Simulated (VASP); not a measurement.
The system is YbH3.

```
Yb H
1.0
     0.00000    2.60497    2.60497
     2.60497    0.00000    2.60497
     2.60497    2.60497    0.00000
Yb H
1 3
Direct
  0.00000 0.00000 0.00000
  0.75000 0.75000 0.75000
  0.25000 0.25000 0.25000
  0.50000 0.50000 0.50000
```

* Program: VASP 6.6.1
* Task: relaxation of cell and atoms
* Functional: PBEsol
* Potentials or basis: VASP PAW PBE potentials, release 64 (Yb, H)
* Cutoff: 600 eV
* k mesh: 8 × 8 × 8
* Occupations: methfessel-paxton, width 0.15 eV
* Spin: no spin polarisation

At the start: pressure -9.1 GPa; volume 8.84 Å³/atom.

**Question.** Where does the relaxation end?

**Answer.** Over 3 steps the energy falls by 32.3 meV/atom and the volume is 7.85 Å³/atom (-11.1 %); space group Fm-3m (No. 225, to 0.1 Å) before and after.

Step by step:
```csv
step,energy change (eV),largest force (eV/Å),pressure (GPa),volume (Å³)
1,0.0000,0.0000,-9.12,35.35
2,-0.1080,0.0000,-4.28,32.84
3,-0.1292,0.0000,-0.37,31.42
```

Final structure:
```cif
data_structure
_symmetry_space_group_name_H-M 'P 1'
_symmetry_Int_Tables_number 1
_cell_length_a 3.5419
_cell_length_b 3.5419
_cell_length_c 3.5419
_cell_angle_alpha 60.000
_cell_angle_beta 60.000
_cell_angle_gamma 60.000
_cell_volume 31.42
loop_
_atom_site_label
_atom_site_type_symbol
_atom_site_fract_x
_atom_site_fract_y
_atom_site_fract_z
_atom_site_occupancy
Yb1 Yb 0.00000 0.00000 0.00000 1
H1 H 0.75000 0.75000 0.75000 1
H2 H 0.25000 0.25000 0.25000 1
H3 H 0.50000 0.50000 0.50000 1
```

Caveat: the PAW data sets were made with another functional, which shifts forces and pressure a little; an odd number of electrons without spin polarisation forces a metal; a magnetic or distorted state may lie lower.

Timing: the PBEsol cell relaxation behind this (4 atoms in its input) took 1.7 min (wall time) on one MPI rank of AMD EPYC 9R45 (Zen 5). Launch command: `mpirun -np 1 vasp_std > vasp.out`. The host was shared, so the time is rough.
